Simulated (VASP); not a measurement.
Here is a VASP 6.6.1 calculation.

Contents of INCAR:

```
SYSTEM = CuCl2
PREC     = Accurate       ! precision mode
ENCUT    = 600            ! plane-wave cutoff, eV
EDIFF    = 1E-6           ! SCF threshold, eV
ISMEAR   = 0              ! smearing method
SIGMA    = 0.05           ! smearing width, eV
LREAL    = .False.        ! projectors in reciprocal space
LASPH    = .True.         ! aspherical terms in the spheres
NELM     = 200            ! most SCF steps
ALGO     = Normal         ! electronic algorithm
ISIF     = 2              ! what is computed and relaxed
LWAVE    = .False.        ! write WAVECAR
LCHARG   = .True.         ! write CHGCAR
ISPIN    = 2              ! spin polarisation
MAGMOM   = 0 0 0          ! initial moments
LORBIT   = 11             ! projections on sites
LMAXMIX  = 4              ! l up to which the mixer works
LDAU     = .True.         ! DFT+U
LDAUTYPE = 1            
LDAUL    = 2 -1           ! shell
LDAUU    = 6 0            ! U, eV
LDAUJ    = 0.7 0        
LDAUPRINT= 1            
GGA      = PE             ! functional
LELF     = .True.         ! ELF
LVHAR    = .True.       
NBANDS   = 24             ! bands
GGA_COMPAT= .False.
```

Contents of KPOINTS:

```
regular mesh
0
Gamma
  5 5 5
  0 0 0
```

POSCAR

```
CuCl2
1.0
    0.0000000000      3.0438866400      3.0438866400
    3.0438866400      0.0000000000      3.0438866400
    3.0438866400      3.0438866400      0.0000000000
Cu Cl
1 2
Direct
    0.0000000000      0.0000000000      0.0000000000
    0.2500000000      0.2500000000      0.2500000000
    0.7500000000      0.7500000000      0.7500000000
```

Potentials or basis: VASP PAW PBE potentials, release 64 (Cu, Cl).

Run with:

```bash
$ cat potpaw_PBE.64/Cu/POTCAR potpaw_PBE.64/Cl/POTCAR > POTCAR
$ mpirun -np 1 vasp_std > vasp.out
```

**Question.** What does it give for the pressure?

**Answer.** 2.2 GPa.

**Question.** Estimate the net moment.

**Answer.** 0.00 μB per cell.

Eigenvalues of the final occupation matrices:
| site | spin | trace | eigenvalues |
| --- | --- | --- | --- |
| site 1 d | 1 | 4.72 | 0.94 0.94 0.94 0.96 0.96 |
| site 1 d | 2 | 4.72 | 0.94 0.94 0.94 0.96 0.96 |

The PBE+U single point behind this (3 atoms in its input) took 50 s of wall time on one MPI rank of Intel Xeon 6975P-C. The host was shared with other jobs.
